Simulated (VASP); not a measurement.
Input of a VASP 6.6.1 run:

INCAR

```
  ALGO = Fast
  EDIFF = 1E-7
  ENCUT = 520
  GGA = PS
  ISIF = 2
  ISMEAR = 0
  LASPH = True
  LCHARG = False
  LREAL = False
  LWAVE = False
  NBANDS = 21
  NELM = 80
  PREC = Accurate
  SIGMA = 0.15
```

The input KPOINTS:

```
k-points
0
Gamma
  24 24 24
```

The input POSCAR:

```
Mo
1.0
    2.7423354246      0.0000000000      0.0000000000
    1.3711677123     -2.3749321434     -2.4920710754
    1.3711677123      2.3749321434     -2.4920710754
Mo
2
Direct
    0.7864652694      0.2500000000      0.2500000000
    0.2135347306      0.7500000000      0.7500000000
```

Potentials or basis: VASP PAW PBE potentials, release 64 (Mo_sv).

The run is started by

```sh
$ cat potpaw_PBE.64/Mo_sv/POTCAR > POTCAR
$ mpirun -np 1 vasp_std > vasp.out
```

(1) What does it give for the pressure?

(2) Estimate the band gap on the k mesh.

(3) What does it give for the largest force?

Results:

(1) 1.0 GPa.

(2) zero (bands 14 and 15 overlap by 1.88 eV).

(3) 0.078 eV/Å.

Caveat: the cell differs from its parent crystal (atoms displaced along a vibrational mode); the PAW data sets were made with another functional, which shifts forces and pressure a little.

Time and hardware: the PBEsol single point behind this (2 atoms in its input) took 8 min of wall time on one MPI rank of Intel Xeon 6975P-C (Granite Rapids). The host was shared with other jobs.
